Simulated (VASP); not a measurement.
# TaH in VASP: further runs

The runs below take TaH through single point, relaxation of cell and atoms, with PBE.

All numbers are computed with VASP 6.6.1; they aren't measurements. Logs are shortened: lines on timing, memory, paths and dates and some standing lists are left out, and cuts for length are marked.

## 1. The cell of the first run

The structure is tetragonal, space group I-4m2 (No. 119). Conventional cell: a = 3.439 Å, b = 3.439 Å, c = 3.508 Å, α = 90.00°, β = 90.00°, γ = 90.00°. Within 2.6 Å of Ta (site symmetry -4m2) lie 4 H at 1.93 Å. Within 2.6 Å of H (site symmetry -4m2) lie 4 Ta at 1.93 Å.

## 2. Single point, PBE

Input file INCAR:

```
SYSTEM = TaH
PREC = Accurate
ENCUT = 520
EDIFF = 1E-6
ISMEAR = 0
SIGMA = 0.1
LREAL = .False.
LASPH = .True.
NELM = 80
ALGO = Normal
ISIF = 2
LWAVE = .False.
LCHARG = .True.
GGA = PE
LELF = .True.
LVHAR = .True.
NBANDS = 13
```

Input file KPOINTS:

```
regular mesh
0
Gamma
  18 18 18
  0 0 0
```

Input file POSCAR:

```
TaH
1.0
   -1.7193970903      1.7193970903      1.7541551231
    1.7193970903     -1.7193970903      1.7541551231
    1.7193970903      1.7193970903     -1.7541551231
Ta H
1 1
Direct
    0.0000000000      0.0000000000      0.0000000000
    0.2500000000      0.7500000000      0.5000000000
```

Potentials or basis: VASP PAW PBE potentials, release 64 (Ta_pv, H).

Launch:

```bash
$ cat potpaw_PBE.64/Ta_pv/POTCAR potpaw_PBE.64/H/POTCAR > POTCAR
$ mpirun -np 1 vasp_std > vasp.out
```

OUTCAR:

```text
SYSTEM = TaH
   PREC = Accurate
   ENCUT = 520
   EDIFF = 1E-6
   ISMEAR = 0
   LREAL = .False.
   LASPH = .True.
   NELM = 80
   ISIF = 2
   GGA = PE

 ion  position               nearest neighbor table
   1  0.000  0.000  0.000-   2 1.93   2 1.93   2 1.93   2 1.93
   2  0.250  0.750  0.500-   1 1.93   1 1.93   1 1.93   1 1.93

  LATTYP: Found a body centered tetragonal cell.
 ALAT       =     3.4387941806
 C/A-ratio  =     1.0202152446

  Lattice vectors:

 A1 = (  -1.7193970903,   1.7193970903,   1.7541551231)
 A2 = (   1.7193970903,  -1.7193970903,   1.7541551231)
 A3 = (   1.7193970903,   1.7193970903,  -1.7541551231)

Analysis of symmetry for initial positions (statically):
=====================================================================
 Subroutine PRICEL returns:
 Original cell was already a primitive cell.

 Routine SETGRP: Setting up the symmetry group for a
 body centered tetragonal supercell.

 Subroutine GETGRP returns: Found  8 space group operations
 (whereof  8 operations were pure point group operations)
 out of a pool of 16 trial point group operations.

The static configuration has the point symmetry D_2d.

Analysis of symmetry for dynamics (positions and initial velocities):
=====================================================================
 Subroutine PRICEL returns:
 Original cell was already a primitive cell.

 Routine SETGRP: Setting up the symmetry group for a
 body centered tetragonal supercell.

 Subroutine GETGRP returns: Found  8 space group operations
 (whereof  8 operations were pure point group operations)
 out of a pool of 16 trial point group operations.

The dynamic configuration has the point symmetry D_2d.

 Subroutine INISYM returns: Found  8 space group operations
 (whereof  8 operations are pure point group operations),
 and found     1 'primitive' translations

----------------------------------------------------------------------------------------

                                     Primitive cell

  volume of cell :      20.7434

  direct lattice vectors                    reciprocal lattice vectors
    -1.719397090  1.719397090  1.754155123     0.000000000  0.290799608  0.285037505
     1.719397090 -1.719397090  1.754155123     0.290799608  0.000000000  0.285037505
     1.719397090  1.719397090 -1.754155123     0.290799608  0.290799608  0.000000000

  length of vectors
     2.998284994  2.998284994  2.998284994     0.407198712  0.407198712  0.411252750

  position of ions in fractional coordinates (direct lattice)
     0.000000000  0.000000000  0.000000000
     0.250000000  0.750000000  0.500000000

  ion indices of the primitive-cell ions
   primitive index   ion index
                 1           1
                 2           2

----------------------------------------------------------------------------------------

 KPOINTS: regular mesh

Automatic generation of k-mesh.
 Grid dimensions read from file:
 generate k-points for:   18   18   18

 Generating k-lattice:

  Cartesian coordinates                     Fractional coordinates (reciprocal lattice)
     0.000000000  0.016155534  0.015835417     0.055555556  0.000000000  0.000000000
     0.016155534  0.000000000  0.015835417     0.000000000  0.055555556  0.000000000
     0.016155534  0.016155534  0.000000000     0.000000000  0.000000000  0.055555556

  Length of vectors
     0.022622151  0.022622151  0.022847375

  Shift w.r.t. Gamma in fractional coordinates (k-lattice)
     0.000000000  0.000000000  0.000000000

 Subroutine IBZKPT returns following result:
 ===========================================

 Found    480 irreducible k-points:

 Following reciprocal coordinates:
            Coordinates               Weight
  0.000000  0.000000  0.000000      1.000000
  0.055556  0.000000 -0.000000      8.000000
  0.111111  0.000000 -0.000000      8.000000
  0.166667  0.000000 -0.000000      8.000000
  0.222222  0.000000 -0.000000      8.000000
  0.277778  0.000000  0.000000      8.000000
[... 16 lines left out ...]
 -0.277778  0.055556  0.000000     16.000000
 -0.222222  0.055556  0.000000     16.000000
 [... further k-points ...]
   k-points           NKPTS =    480   k-points in BZ     NKDIM =    480   number of bands    NBANDS=     13
   number of dos      NEDOS =    301   number of ions     NIONS =      2
   total plane-waves  NPLWV =  13824
   dimension x,y,z NGX =    24 NGY =   24 NGZ =   24
   dimension x,y,z NGXF=    48 NGYF=   48 NGZF=   48
   ions per type =               1   1
   NGX,Y,Z   is equivalent  to a cutoff of  13.31, 13.31, 13.31 a.u.
   NGXF,Y,Z  is equivalent  to a cutoff of  26.61, 26.61, 26.61 a.u.
 SYSTEM =  TaH
   PREC   = accura    normal or accurate (medium, high low for compatibility)
   ISTART =      0    job   : 0-new  1-cont  2-samecut
   ICHARG =      2    charge: 1-file 2-atom 10-const
   ISPIN  =      1    spin polarized calculation?
   LNONCOLLINEAR =      F non collinear calculations
   LSORBIT =      F    spin-orbit coupling
   LASPH  =      T    aspherical Exc in radial PAW
   ENCUT  =  520.0 eV  38.22 Ry    6.18 a.u.   5.57  5.57  5.57*2*pi/ulx,y,z
   NELM   =     80;   NELMIN=  2; NELMDL= -5     # of ELM steps
   EDIFF  = 0.1E-05   stopping-criterion for ELM
   LREAL  =      F    real-space projection
   EDIFFG = 0.1E-04   stopping-criterion for IOM
   NSW    =      0    number of steps for IOM
   IBRION =     -1    ionic relax: 0-MD 1-quasi-New 2-CG
   NFREE  =      0    steps in history (QN), initial steepest desc. (CG)
   ISIF   =      2    stress and relaxation
   ISYM   =      2    0-nonsym 1-usesym 2-fastsym
   POTIM  = 0.5000    time-step for ionic-motion
   TEBEG  =    0.0;   TEEND  =   0.0 temperature during run
   PSTRESS=    0.0 pullay stress
   NELECT =      12.0000    total number of electrons
   NUPDOWN=      -1.0000    fix difference up-down
   EMIN   =  10.00;   EMAX   =-10.00  energy-range for DOS
   EFERMI =   0.00;   METHOD = LEGACY
   ISMEAR =     0;   SIGMA  =   0.10  broadening in eV -4-tet -1-fermi 0-gaus
   EFERMI_NEDOS =   21; number of points for ismear=-14 and -15
   IALGO  =     38    algorithm
   IMIX   =      4    mixing-type and parameters
     AMIX     =   0.40;   BMIX     =  1.00
     AMIX_MAG =   1.60;   BMIX_MAG =  1.00
  volume/ion in A,a.u.               =      10.37        69.99
  Fermi-wavevector in a.u.,A,eV,Ry     =   1.364086  2.577749 25.316782  1.860731
  Thomas-Fermi vector in A             =   2.490433
   LORBIT       =      0    0 simple, 1 ext, 2 COOP (PROOUT), +10 PAW based schemes
   GGA     = PE    functional components
   LHFCALC =     F    Hartree Fock is set to
   AEXX    =    0.0000 exact exchange contribution
   IVDW    =     0    specifies the selected vdW correction
   LEPSILON=     F    determine dielectric tensor
   LRPA    =     F    only Hartree local field effects (RPA)
 non-spin polarized calculation
 Gauss-broadening in eV      SIGMA  =   0.10
  energy-cutoff  :      520.00
  volume of cell :       20.74
 maximum number of plane-waves:       575
   NGX = 11   NGY = 11   NGZ = 11

 number of electron      12.0000002 magnetization

 Free energy of the ion-electron system (eV)
  ---------------------------------------------------
  ext. energy  EPLUGINS =         0.00000000
  ---------------------------------------------------
  free energy    TOTEN  =       -15.50870031 eV

  energy without entropy =      -15.50701735  energy(sigma->0) =      -15.50785883

 E-fermi :   5.9836     XC(G=0): -12.3820

 val. band max:        5.9826400902   @ k =  -0.2222  -0.4444   0.2222
 cond. band min:       5.9839868694   @ k =  -0.1111  -0.2222   0.1111
 fundamental gap:      0.0013467792
 Fermi energy:         5.9835688266

 k-point     1 :       0.0000    0.0000    0.0000
  band No.  band energies     occupation
      1     -28.3795      2.00000
      2     -28.3795      2.00000
      3     -28.3409      2.00000
      4      -5.0958      2.00000
      5       5.3282      2.00000
      6       5.3282      2.00000
      7       5.7908      1.99359
      8       7.7680      0.00000
      9       7.8777      0.00000
     10      12.1018      0.00000
     11      18.7487      0.00000
     12      18.7487      0.00000
     13      19.6254      0.00000

 k-point     2 :       0.0556    0.0000   -0.0000
  band No.  band energies     occupation
      1     -28.3968      2.00000
      2     -28.3872      2.00000
      3     -28.3495      2.00000
      4      -4.9941      2.00000
      5       5.2417      2.00000
      6       5.3306      2.00000
      7       5.8256      1.97452
      8       7.4268      0.00000
      9       8.0823      0.00000
     10      12.3796      0.00000
     11      18.9402      0.00000
     12      18.9583      0.00000
     13      19.6253      0.00000

 k-point     3 :       0.1111    0.0000   -0.0000
  band No.  band energies     occupation
      1     -28.4640      2.00000
      2     -28.4093      2.00000
      3     -28.3560      2.00000
      4      -4.7006      2.00000
      5       4.9386      2.00000
      6       5.2110      2.00000
      7       6.0718      0.21223
      8       7.1349      0.00000
      9       8.1766      0.00000
     10      13.0346      0.00000
     11      19.4246      0.00000
     12      19.5667      0.00000
     13      19.6248      0.00000
[... 305 lines left out ...]
 k-point    23 :      -0.2778    0.0556    0.0000
  band No.  band energies     occupation
      1     -28.7864      2.00000
      2     -28.5049      2.00000
      3     -28.3694      2.00000
      4      -3.3380      2.00000
      5       3.6920      2.00000
      6       4.4710      2.00000
      7       7.3913      0.00000
      8       7.8173      0.00000
      9       8.3271      0.00000
     10      14.1833      0.00000
     11      19.3310      0.00000
     12      19.6433      0.00000
     13      21.0530      0.00000

 k-point    24 :      -0.2222    0.0556    0.0000
  band No.  band energies     occupation
      1     -28.6553      2.00000
      2     -28.4594      2.00000
      3     -28.3678      2.00000
      4      -3.8925      2.00000
      5       4.0497      2.00000
      6       4.8198      2.00000
      7       6.9707      0.00000
      8       7.3053      0.00000
      9       8.1789      0.00000
     10      14.0146      0.00000
     11      19.6205      0.00000
     12      20.0497      0.00000
     13      20.8148      0.00000

 [... further k-points ...]
[... 5 lines left out ...]
  --------------------------------------------------------------------------------------
  -------------------------------------------------------------------------------------
  Total        0.0271016      0.0271016      0.0128371      0.0000000      0.0000000      0.0000000
  in kB        2.0932688      2.0932688      0.9915092      0.0000000      0.0000000      0.0000000
  external PRESSURE =       1.7260156 kB  Pullay stress =       0.0000000 kB

 VOLUME and BASIS-vectors are now :
 -----------------------------------------------------------------------------
  energy-cutoff  :      520.00
  volume of cell :       20.74
      direct lattice vectors                 reciprocal lattice vectors
    -1.719397090  1.719397090  1.754155123     0.000000000  0.290799608  0.285037505
     1.719397090 -1.719397090  1.754155123     0.290799608  0.000000000  0.285037505
     1.719397090  1.719397090 -1.754155123     0.290799608  0.290799608  0.000000000

 POSITION                                       TOTAL-FORCE (eV/Angst)
 -----------------------------------------------------------------------------------
      0.00000      0.00000      0.00000        -0.000000      0.000000      0.000000
      1.71940      0.00000      0.87708         0.000000     -0.000000     -0.000000
 -----------------------------------------------------------------------------------
    total drift:                               -0.000000      0.000000     -0.000000

  FREE ENERGIE OF THE ION-ELECTRON SYSTEM (eV)
  ---------------------------------------------------
  free  energy   TOTEN  =       -15.5087003129 eV

  energy  without entropy=      -15.5070173528  energy(sigma->0) =      -15.50785883
```

Run time: 42 s. Hardware: 1 thread of Intel Xeon Platinum 8488C (Sapphire Rapids), shared host; peak memory 0.25 GiB.

What came out:

```yaml
Free_energy: -15.5087 eV
Pressure: 0.2 GPa
Band_gap_on_the_k_mesh: zero (bands 6 and 7 overlap by 3.51 eV)
```

Caveat: spin-orbit coupling is left out, which moves the levels of the heavy elements.

## 3. Single point, PBE

Input file INCAR:

```
PREC = Accurate
ENCUT = 520
EDIFF = 1E-6
ISMEAR = 0
SIGMA = 0.2
LREAL = F
LASPH = T
NELM = 80
ALGO = Normal
ISIF = 2
LWAVE = F
LCHARG = F
GGA = PE
NBANDS = 34
```

Input file KPOINTS:

```
Automatic mesh
0
Gamma
  8 4 4
```

Input file POSCAR:

```
TaH
1.0
    1.7252144276     -1.7253388206     -1.7576402602
   -5.1552273375     -1.7162884017     -1.7460711615
    1.7163649800      5.1595671004     -1.7506902349
Ta H
4 4
Direct
    0.5000898436      0.5002712308      0.9999554640
    0.0000292582      0.5002640537      0.4999687939
    0.5000865451      1.0002598372      0.4999652090
    1.0001503102      0.0002746923     -0.0000154986
    0.9999049204      0.6247319630      0.8750116927
    0.4998205698      0.6247181855      0.3750317923
   -0.0000741124      0.1247341487      0.3750382922
    0.4999926652      0.1247458887      0.8750442545
```

Potentials or basis: VASP PAW PBE potentials, release 64 (Ta_pv, H).

Launch:

```bash
$ cat potpaw_PBE.64/Ta_pv/POTCAR potpaw_PBE.64/H/POTCAR > POTCAR
$ mpirun -np 1 vasp_std > vasp.out
```

It took 88 s on 1 thread of Intel Xeon Platinum 8488C (Sapphire Rapids), shared host; peak memory 0.28 GiB.

It converged, with:

* Free energy: -62.0024 eV
* Pressure: 0.2 GPa
* Largest force: 0.006 eV/Å
* Band gap on the k mesh: zero (bands 24 and 25 overlap by 2.17 eV)

Forces in eV/Å, atoms in the order of the input:
```
Ta  -0.003 -0.002  0.001
Ta  -0.004 -0.004  0.001
Ta  -0.004 -0.003  0.001
Ta  -0.005 -0.003  0.002
H    0.004  0.003 -0.001
H    0.004  0.002 -0.001
H    0.004  0.003 -0.001
H    0.004  0.003 -0.001
```

Stress tensor (GPa, compression positive):
```
 0.20 -0.08  0.14
-0.08  0.17 -0.06
 0.14 -0.06  0.20
```

Levels at points of the mesh, in eV from the Fermi level:
| k point | band 20 | band 21 | band 22 | band 23 | band 24 | band 25 | band 26 | band 27 | band 28 | band 29 |
| --- | --- | --- | --- | --- | --- | --- | --- | --- | --- | --- |
| (0.00, 0.00, 0.00) | -1.66 | -1.64 | -1.32 | -0.63 | -0.60 | -0.17 | 1.83 | 1.91 | 1.92 | 1.92 |
| (0.50, 0.00, 0.00) | -3.13 | -1.80 | -1.80 | -0.74 | -0.74 | 0.17 | 0.17 | 1.75 | 1.75 | 2.97 |
| (0.00, 0.50, 0.00) | -2.17 | -1.96 | -1.96 | -1.49 | -1.49 | 1.44 | 1.44 | 1.80 | 1.80 | 1.88 |
| (0.50, 0.50, 0.00) | -3.09 | -1.97 | -1.97 | -0.27 | -0.27 | -0.13 | -0.13 | 1.92 | 1.92 | 2.95 |
| (0.00, 0.00, 0.50) | -2.18 | -1.96 | -1.96 | -1.49 | -1.49 | 1.44 | 1.44 | 1.80 | 1.80 | 1.88 |
| (0.50, 0.00, 0.50) | -3.09 | -1.97 | -1.97 | -0.27 | -0.27 | -0.14 | -0.14 | 1.91 | 1.91 | 2.93 |
| (0.00, 0.50, 0.50) | -2.96 | -1.78 | -1.78 | -1.12 | -1.11 | 1.57 | 1.57 | 1.71 | 1.71 | 2.06 |
| (0.50, 0.50, 0.50) | -2.34 | -1.69 | -1.69 | -1.35 | 1.94 | 1.95 | 2.47 | 2.94 | 2.95 | 3.14 |

Caveat: spin-orbit coupling is left out, which moves the levels of the heavy elements.

## 4. Relaxation of cell and atoms, PBE

This run uses another cell than the first one, of 10.41 Å³/atom.

Input file INCAR:

```
SYSTEM = TaH
PREC = Accurate ; ENCUT = 600
EDIFF = 1E-6 ; ISMEAR = 0
SIGMA = 0.1 ; LREAL = .False.
LASPH = .True. ; NELM = 100
ALGO = Normal ; ISIF = 3
LWAVE = .False. ; LCHARG = .False.
GGA = PE ; IBRION = 2
NSW = 100 ; EDIFFG = -0.01
```

Input file KPOINTS:

```
regular mesh
0
Gamma
  18 18 18
  0 0 0
```

Input file POSCAR:

```
TaH
1.0
   -1.7172898423      1.7172898423      1.7647993527
    1.7172898423     -1.7172898423      1.7647993527
    1.7172898423      1.7172898423     -1.7647993527
Ta H
1 1
Direct
    0.0000000000      0.0000000000      0.0000000000
    0.2500000000      0.7500000000      0.5000000000
```

Launch:

```bash
$ cat potpaw_PBE.64/Ta_pv/POTCAR potpaw_PBE.64/H/POTCAR > POTCAR
$ mpirun -np 1 vasp_std > vasp.out
```

Run time: 1.8 min. Hardware: 1 thread of Intel Xeon Platinum 8488C (Sapphire Rapids), shared host; peak memory 0.27 GiB.

It converged, with:

```
Free energy                           : -15.5099 eV
Relaxed volume                        : 10.38 Å³/atom
Relaxed cell                          : a = 2.999 Å, b = 2.999 Å, c = 2.999 Å, α = 110.00°, β = 110.00°, γ = 108.43°
Space group after relaxing (to 0.1 Å) : I-4m2 (No. 119)
Energy gained by relaxing             : 0.2 meV/atom
Ionic steps                           : 6
Pressure after relaxing               : 0.1 GPa
Band gap on the k mesh                : zero (bands 6 and 7 overlap by 3.51 eV)
```

The path:
| step | energy change (eV) | largest force (eV/Å) | pressure (GPa) | volume (Å³) |
| --- | --- | --- | --- | --- |
| 1 | 0.0000 | 0.0000 | -0.29 | 20.82 |
| 2 | -0.0003 | 0.0000 | 0.20 | 20.76 |
| 3 | -0.0003 | 0.0000 | 0.31 | 20.74 |
| 4 | -0.0002 | 0.0000 | 0.69 | 20.70 |
| 5 | -0.0003 | 0.0000 | 0.49 | 20.73 |
| 6 | -0.0004 | 0.0000 | 0.08 | 20.76 |

Final structure:
```
CELL_PARAMETERS angstrom
-1.72029 1.72029 1.75379
1.72029 -1.72029 1.75379
1.72029 1.72029 -1.75379
ATOMIC_POSITIONS crystal
Ta 0.00000 0.00000 0.00000
H 0.25000 0.75000 0.50000
```

Levels at points of the mesh, in eV from the Fermi level:
| k point | band 2 | band 3 | band 4 | band 5 | band 6 | band 7 | band 8 | band 9 | band 10 |
| --- | --- | --- | --- | --- | --- | --- | --- | --- | --- |
| (0.00, 0.00, 0.00) | -34.37 | -34.33 | -11.07 | -0.65 | -0.65 | -0.20 | 1.79 | 1.89 | 6.12 |
| (0.50, 0.00, 0.00) | -34.61 | -34.35 | -8.19 | -2.38 | -1.71 | 1.89 | 3.09 | 5.55 | 6.75 |
| (0.50, 0.50, 0.00) | -34.59 | -34.38 | -6.56 | -5.06 | -1.37 | 2.43 | 2.90 | 5.58 | 8.52 |
| (0.50, 0.50, 0.50) | -34.90 | -34.90 | -8.09 | -4.33 | 2.90 | 4.60 | 4.60 | 4.81 | 6.04 |

Caveat: spin-orbit coupling is left out, which moves the levels of the heavy elements.

## 5. Summary

| task | cell | k mesh | cutoff (eV) | smearing | gap on the mesh (eV) | pressure (GPa) |
| --- | --- | --- | --- | --- | --- | --- |
| single point | a = 2.998 Å, angles 110.0, 110.0, 108.4°, 2 atoms, atomic positions A | 18 × 18 × 18 | 520 | gaussian 0.1 eV | none | 0.2 |
| single point | a = 3.007, b = 5.707, c = 5.712 Å, angles 116.7, 99.6, 99.6°, 8 atoms, atomic positions B | 8 × 4 × 4 | 520 | gaussian 0.2 eV | none | 0.2 |
| relaxation of cell and atoms | relaxed from a = 3.002 Å, angles 110.2, 110.2, 108.0°, 2 atoms, atomic positions A | 18 × 18 × 18 | 600 | gaussian 0.1 eV | none | 0.1 |

Alike in all rows: level PBE; potentials or basis VASP PAW PBE potentials, release 64 (Ta_pv, H); no spin polarisation.

Caveats: spin-orbit coupling is left out, which moves the levels of the heavy elements.

Absolute energies hang on the potentials; compare differences alone.

The gap in the log of VASP goes by the Fermi energy; the results here count the filled bands.